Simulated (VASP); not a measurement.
Runs of VASP 6.6.1 on TiB. The structure is that of space group Fm-3m (No. 225), or close to it. The cells are those of the table. 

```tsv
task	cell	k mesh	gap on the mesh (eV)	pressure (GPa)
single point	a = 3.204 Å, angles 60.0°, 2 atoms	9 × 9 × 9	none	-0.1
single point	a = 3.215 Å, angles 60.0°, 2 atoms	8 × 8 × 8	none	-1.7
single point	a = 3.204 Å, angles 60.0°, 2 atoms	8 × 8 × 8	none	(a)
single point	a = 3.193 Å, angles 60.0°, 2 atoms	9 × 9 × 9	none	1.7
relaxation of cell and atoms	relaxed from a = 3.274 Å, angles 60.0°, 2 atoms	8 × 8 × 8	none	-0.1
```

Alike in all rows: level PBE; potentials or basis VASP PAW PBE potentials, release 64 (Ti_sv, B); no spin polarisation; cutoff (eV) 500; smearing fermi-dirac 0.05 eV.

**Question.** Fill in the values left out.

**Answer.** (a) 0.0.

A gap of «none» marks levels without a gap at the run's occupations.

Wall times with 2 atoms in the input: PBE single point (4 runs), 4.3 to 4.6 s each; PBE cell relaxation, 12 s. They ran on one MPI rank of Intel Xeon 6975P-C (Granite Rapids). Each time covers all that its run computed. The hosts were shared, so the times are rough.
